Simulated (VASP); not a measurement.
# Ca2Ta3O (P4mm) in VASP: single point with PBE

Aim: the single point of Ca2Ta3O with PBE.

Program: VASP 6.6.1. These are calculated values, not measurements. Logs are shortened: lines on timing, memory, paths and dates and some standing lists are left out, and cuts for length are marked.

## Step 1: The cell of the first run

Symmetry: P4mm, No. 99, tetragonal system. Conventional cell: a = 3.938 Å, b = 3.938 Å, c = 9.103 Å, α = 90.00°, β = 90.00°, γ = 90.00°. Within 3.7 Å of Ca (site symmetry 4mm) lie 4 O at 2.83 Å and 4 Ta at 3.19 Å. Ca (site symmetry 4mm) has 1 O at 2.25 Å within 3.0 Å. Ta (site symmetry 2mm) has 6 Ta at 2.72 to 2.78 Å and 2 Ca at 3.53 Å within 3.6 Å. Within 2.8 Å of Ta (site symmetry 4mm) lie 1 O at 2.05 Å and 4 Ta at 2.72 Å. O (site symmetry 4mm) has 1 Ta at 2.05 Å and 1 Ca at 2.25 Å within 2.7 Å.

The cell was generated, and may not be a known phase.

## Step 2: Single point, PBE

Input file INCAR:

```
SYSTEM = Ca2Ta3O
ALGO = Normal ; EDIFF = 1E-6
ENCUT = 520 ; GGA = PE
ISIF = 2 ; ISMEAR = 0
LASPH = .True. ; LCHARG = .False.
LREAL = .False. ; LWAVE = .False.
NBANDS = 38 ; NELM = 60
PREC = Accurate ; SIGMA = 0.1
```

Input file KPOINTS:

```
k-points
0
Gamma
  10 10 4
  0 0 0
```

Input file POSCAR:

```
Ca2Ta3O
1.0
    3.9381506181      0.0000000000      0.0000000000
    0.0000000000      3.9381506181      0.0000000000
    0.0000000000      0.0000000000      9.1032553865
Ca Ta O
2 3 1
Direct
    0.5000000000      0.5000000000      0.0346319220
    0.0000000000      0.0000000000      0.3357770079
    0.0000000000      0.5000000000      0.6580748986
    0.5000000000      0.0000000000      0.6580748986
    0.0000000000      0.0000000000      0.8636959267
    0.0000000000      0.0000000000      0.0891035562
```

Potentials or basis: VASP PAW PBE potentials, release 64 (Ca_sv, Ta_pv, O).

Launch:

```sh
$ cat potpaw_PBE.64/Ca_sv/POTCAR potpaw_PBE.64/Ta_pv/POTCAR potpaw_PBE.64/O/POTCAR > POTCAR
$ mpirun -np 1 vasp_std > vasp.out
```

OUTCAR:

```text
SYSTEM = Ca2Ta3O
   EDIFF = 1E-6
   ENCUT = 520
   GGA = PE
   ISIF = 2
   ISMEAR = 0
   LASPH = .True.
   LREAL = .False.
   NELM = 60
   PREC = Accurate

 ion  position               nearest neighbor table
   1  0.500  0.500  0.035-   5 3.19   5 3.19   5 3.19   5 3.19
   2  0.000  0.000  0.336-   6 2.25
   3  0.000  0.500  0.658-   5 2.72   5 2.72   4 2.78   4 2.78   4 2.78   4 2.78
   4  0.500  0.000  0.658-   5 2.72   5 2.72   3 2.78   3 2.78   3 2.78   3 2.78
   5  0.000  0.000  0.864-   6 2.05   4 2.72   3 2.72   3 2.72   4 2.72   1 3.19   1 3.19   1 3.19
                             1 3.19
   6  0.000  0.000  0.089-   5 2.05   2 2.25

  LATTYP: Found a simple tetragonal cell.
 ALAT       =     3.9381506181
 C/A-ratio  =     2.3115559229

  Lattice vectors:

 A1 = (   3.9381506181,   0.0000000000,   0.0000000000)
 A2 = (   0.0000000000,   3.9381506181,   0.0000000000)
 A3 = (   0.0000000000,   0.0000000000,   9.1032553865)

Analysis of symmetry for initial positions (statically):
=====================================================================
 Subroutine PRICEL returns:
 Original cell was already a primitive cell.

 Routine SETGRP: Setting up the symmetry group for a
 simple tetragonal supercell.

 Subroutine GETGRP returns: Found  8 space group operations
 (whereof  8 operations were pure point group operations)
 out of a pool of 16 trial point group operations.

The static configuration has the point symmetry C_4v.

Analysis of symmetry for dynamics (positions and initial velocities):
=====================================================================
 Subroutine PRICEL returns:
 Original cell was already a primitive cell.

 Routine SETGRP: Setting up the symmetry group for a
 simple tetragonal supercell.

 Subroutine GETGRP returns: Found  8 space group operations
 (whereof  8 operations were pure point group operations)
 out of a pool of 16 trial point group operations.

The dynamic configuration has the point symmetry C_4v.

 Subroutine INISYM returns: Found  8 space group operations
 (whereof  8 operations are pure point group operations),
 and found     1 'primitive' translations

----------------------------------------------------------------------------------------

                                     Primitive cell

  volume of cell :     141.1827

  direct lattice vectors                    reciprocal lattice vectors
     3.938150618  0.000000000  0.000000000     0.253926296  0.000000000  0.000000000
     0.000000000  3.938150618  0.000000000     0.000000000  0.253926296  0.000000000
     0.000000000  0.000000000  9.103255387     0.000000000  0.000000000  0.109850812

  length of vectors
     3.938150618  3.938150618  9.103255387     0.253926296  0.253926296  0.109850812

  position of ions in fractional coordinates (direct lattice)
     0.500000000  0.500000000  0.034631922
     0.000000000  0.000000000  0.335777008
     0.000000000  0.500000000  0.658074899
     0.500000000  0.000000000  0.658074899
     0.000000000  0.000000000  0.863695927
     0.000000000  0.000000000  0.089103556

  ion indices of the primitive-cell ions
   primitive index   ion index
                 1           1
                 2           2
                 3           3
                 4           4
                 5           5
                 6           6

----------------------------------------------------------------------------------------

 KPOINTS: k-points

Automatic generation of k-mesh.
 Grid dimensions read from file:
 generate k-points for:   10   10    4

 Generating k-lattice:

  Cartesian coordinates                     Fractional coordinates (reciprocal lattice)
     0.025392630  0.000000000  0.000000000     0.100000000  0.000000000  0.000000000
     0.000000000  0.025392630  0.000000000     0.000000000  0.100000000  0.000000000
     0.000000000  0.000000000  0.027462703     0.000000000  0.000000000  0.250000000

  Length of vectors
     0.025392630  0.025392630  0.027462703

  Shift w.r.t. Gamma in fractional coordinates (k-lattice)
     0.000000000  0.000000000  0.000000000

 Subroutine IBZKPT returns following result:
 ===========================================

 Found     63 irreducible k-points:

 Following reciprocal coordinates:
            Coordinates               Weight
  0.000000  0.000000  0.000000      1.000000
  0.100000  0.000000  0.000000      4.000000
  0.200000  0.000000  0.000000      4.000000
  0.300000  0.000000  0.000000      4.000000
  0.400000  0.000000  0.000000      4.000000
  0.500000  0.000000  0.000000      2.000000
[... 16 lines left out ...]
  0.100000  0.000000  0.250000      8.000000
  0.200000  0.000000  0.250000      8.000000
 [... further k-points ...]
   k-points           NKPTS =     63   k-points in BZ     NKDIM =     63   number of bands    NBANDS=     38
   number of dos      NEDOS =    301   number of ions     NIONS =      6
   total plane-waves  NPLWV =  63000
   dimension x,y,z NGX =    30 NGY =   30 NGZ =   70
   dimension x,y,z NGXF=    60 NGYF=   60 NGZF=  140
   ions per type =               2   3   1
   NGX,Y,Z   is equivalent  to a cutoff of  12.66, 12.66, 12.78 a.u.
   NGXF,Y,Z  is equivalent  to a cutoff of  25.33, 25.33, 25.57 a.u.
 SYSTEM =  Ca2Ta3O
   PREC   = accura    normal or accurate (medium, high low for compatibility)
   ISTART =      0    job   : 0-new  1-cont  2-samecut
   ICHARG =      2    charge: 1-file 2-atom 10-const
   ISPIN  =      1    spin polarized calculation?
   LNONCOLLINEAR =      F non collinear calculations
   LSORBIT =      F    spin-orbit coupling
   LASPH  =      T    aspherical Exc in radial PAW
   ENCUT  =  520.0 eV  38.22 Ry    6.18 a.u.   7.32  7.32 16.93*2*pi/ulx,y,z
   NELM   =     60;   NELMIN=  2; NELMDL= -5     # of ELM steps
   EDIFF  = 0.1E-05   stopping-criterion for ELM
   LREAL  =      F    real-space projection
   EDIFFG = 0.1E-04   stopping-criterion for IOM
   NSW    =      0    number of steps for IOM
   IBRION =     -1    ionic relax: 0-MD 1-quasi-New 2-CG
   NFREE  =      0    steps in history (QN), initial steepest desc. (CG)
   ISIF   =      2    stress and relaxation
   ISYM   =      2    0-nonsym 1-usesym 2-fastsym
   POTIM  = 0.5000    time-step for ionic-motion
   TEBEG  =    0.0;   TEEND  =   0.0 temperature during run
   PSTRESS=    0.0 pullay stress
   NELECT =      59.0000    total number of electrons
   NUPDOWN=      -1.0000    fix difference up-down
   EMIN   =  10.00;   EMAX   =-10.00  energy-range for DOS
   EFERMI =   0.00;   METHOD = LEGACY
   ISMEAR =     0;   SIGMA  =   0.10  broadening in eV -4-tet -1-fermi 0-gaus
   EFERMI_NEDOS =   21; number of points for ismear=-14 and -15
   IALGO  =     38    algorithm
   IMIX   =      4    mixing-type and parameters
     AMIX     =   0.40;   BMIX     =  1.00
     AMIX_MAG =   1.60;   BMIX_MAG =  1.00
  volume/ion in A,a.u.               =      23.53       158.79
  Fermi-wavevector in a.u.,A,eV,Ry     =   1.223954  2.312937 20.382385  1.498063
  Thomas-Fermi vector in A             =   2.359046
   LORBIT       =      0    0 simple, 1 ext, 2 COOP (PROOUT), +10 PAW based schemes
   GGA     = PE    functional components
   LHFCALC =     F    Hartree Fock is set to
   AEXX    =    0.0000 exact exchange contribution
   IVDW    =     0    specifies the selected vdW correction
   LEPSILON=     F    determine dielectric tensor
   LRPA    =     F    only Hartree local field effects (RPA)
 non-spin polarized calculation
 Gauss-broadening in eV      SIGMA  =   0.10
  energy-cutoff  :      520.00
  volume of cell :      141.18
 maximum number of plane-waves:      3841
 NGX is ok and might be reduce to    30

 number of electron      59.0000001 magnetization

 Free energy of the ion-electron system (eV)
  ---------------------------------------------------
  ext. energy  EPLUGINS =         0.00000000
  ---------------------------------------------------
  free energy    TOTEN  =       -46.10209799 eV

  energy without entropy =      -46.07447354  energy(sigma->0) =      -46.08828576

 E-fermi :   3.7483     XC(G=0):  -9.8850

 val. band max:        3.7422646810   @ k =   0.3000   0.0000   0.2500
 cond. band min:       3.7557725453   @ k =   0.3000   0.0000   0.0000
 fundamental gap:      0.0135078643
 Fermi energy:         3.7482760217

 k-point     1 :       0.0000    0.0000    0.0000
  band No.  band energies     occupation
      1     -37.9910      2.00000
      2     -37.7955      2.00000
      3     -30.9681      2.00000
      4     -30.9571      2.00000
      5     -30.9571      2.00000
      6     -30.4683      2.00000
[... 30 lines left out ...]
     37       6.7103      0.00000
     38       6.7103      0.00000

 k-point     2 :       0.1000    0.0000    0.0000
  band No.  band energies     occupation
      1     -37.9906      2.00000
      2     -37.7951      2.00000
      3     -30.9861      2.00000
      4     -30.9432      2.00000
      5     -30.9317      2.00000
      6     -30.4779      2.00000
[... 30 lines left out ...]
     37       6.6333      0.00000
     38       6.6978      0.00000

 k-point     3 :       0.2000    0.0000    0.0000
  band No.  band energies     occupation
      1     -37.9894      2.00000
      2     -37.7941      2.00000
      3     -30.9985      2.00000
      4     -30.9054      2.00000
      5     -30.9017      2.00000
      6     -30.4906      2.00000
[... 30 lines left out ...]
     37       6.4934      0.00000
     38       6.6776      0.00000

 k-point     4 :       0.3000    0.0000    0.0000
  band No.  band energies     occupation
      1     -37.9879      2.00000
      2     -37.7928      2.00000
      3     -31.0020      2.00000
      4     -30.8821      2.00000
      5     -30.8558      2.00000
      6     -30.4794      2.00000
[... 30 lines left out ...]
     37       6.3963      0.00000
     38       6.6886      0.00000
[... 703 lines left out ...]
      4     -30.9571      2.00000
      5     -30.9571      2.00000
      6     -30.4683      2.00000
[... 30 lines left out ...]
     37       6.8061      0.00000
     38       6.8061      0.00000

 k-point    23 :       0.1000    0.0000    0.2500
  band No.  band energies     occupation
      1     -37.9906      2.00000
      2     -37.7951      2.00000
      3     -30.9861      2.00000
      4     -30.9432      2.00000
      5     -30.9317      2.00000
      6     -30.4779      2.00000
[... 30 lines left out ...]
     37       6.6666      0.00000
     38       6.7527      0.00000

 k-point    24 :       0.2000    0.0000    0.2500
  band No.  band energies     occupation
      1     -37.9894      2.00000
      2     -37.7941      2.00000
      3     -30.9985      2.00000
      4     -30.9054      2.00000
      5     -30.9017      2.00000
      6     -30.4906      2.00000
[... 30 lines left out ...]
     37       6.4749      0.00000
     38       6.6258      0.00000

 [... further k-points ...]

------------------------ aborting loop because EDIFF is reached ----------------------------------------

  FORCE on cell =-STRESS in cart. coord.  units (eV):
  Direction    XX          YY          ZZ          XY          YZ          ZX
  --------------------------------------------------------------------------------------
  -------------------------------------------------------------------------------------
  Total        0.0647316      0.0647316      0.2104177      0.0000000      0.0000000      0.0000000
  in kB        0.7345911      0.7345911      2.3878739      0.0000000      0.0000000      0.0000000
  external PRESSURE =       1.2856854 kB  Pullay stress =       0.0000000 kB

 VOLUME and BASIS-vectors are now :
 -----------------------------------------------------------------------------
  energy-cutoff  :      520.00
  volume of cell :      141.18
      direct lattice vectors                 reciprocal lattice vectors
     3.938150618  0.000000000  0.000000000     0.253926296  0.000000000  0.000000000
     0.000000000  3.938150618  0.000000000     0.000000000  0.253926296  0.000000000
     0.000000000  0.000000000  9.103255387     0.000000000  0.000000000  0.109850812

 POSITION                                       TOTAL-FORCE (eV/Angst)
 -----------------------------------------------------------------------------------
      1.96908      1.96908      0.31526         0.000000      0.000000      0.007380
      0.00000      0.00000      3.05666         0.000000      0.000000      0.037452
      0.00000      1.96908      5.99062         0.000000     -0.000000      0.001082
      1.96908      0.00000      5.99062         0.000000     -0.000000      0.001082
      0.00000      0.00000      7.86244        -0.000000     -0.000000     -0.069079
      0.00000      0.00000      0.81113        -0.000000     -0.000000      0.022083
 -----------------------------------------------------------------------------------
    total drift:                                0.000000     -0.000000     -0.000606

  FREE ENERGIE OF THE ION-ELECTRON SYSTEM (eV)
  ---------------------------------------------------
  free  energy   TOTEN  =       -46.1020979918 eV

  energy  without entropy=      -46.0744735364  energy(sigma->0) =      -46.08828576
```

Wall time 6.6 min (1 thread of Intel Xeon Platinum 8375C at 2.90GHz (Ice Lake), shared host); peak memory 0.44 GiB.

Results:

- Free energy: -46.1021 eV
- Pressure: 0.1 GPa
- Largest force: 0.069 eV/Å
- Band gap on the k mesh: zero (an odd number of electrons rules out a gap without spin polarisation)

Forces on the atoms (eV/Å):
```
Ca   0.000  0.000  0.007
Ca   0.000  0.000  0.037
Ta   0.000  0.000  0.001
Ta   0.000  0.000  0.001
Ta   0.000  0.000 -0.069
O    0.000  0.000  0.022
```

Stress tensor (GPa, compression positive):
```
0.07 0.00 0.00
0.00 0.07 0.00
0.00 0.00 0.24
```

Levels at points of the mesh, in eV from the Fermi level:
| k point | band 28 | band 29 | band 30 | band 31 | band 32 | band 33 |
| --- | --- | --- | --- | --- | --- | --- |
| (0.00, 0.00, 0.00) | -1.59 | -1.59 | -0.36 | 1.25 | 1.26 | 1.65 |
| (0.50, 0.00, 0.00) | -1.06 | -0.49 | 0.02 | 0.15 | 0.59 | 0.68 |
| (0.50, 0.50, 0.00) | -0.44 | -0.03 | 0.27 | 0.27 | 1.09 | 1.20 |
| (0.00, 0.00, 0.50) | -1.54 | -1.54 | 0.17 | 0.79 | 1.26 | 1.50 |
| (0.50, 0.00, 0.50) | -1.03 | -0.44 | -0.05 | 0.12 | 0.61 | 0.82 |
| (0.50, 0.50, 0.50) | -0.42 | 0.24 | 0.24 | 0.29 | 0.78 | 1.09 |

Caveat: spin-orbit coupling is left out, which moves the levels of the heavy elements.
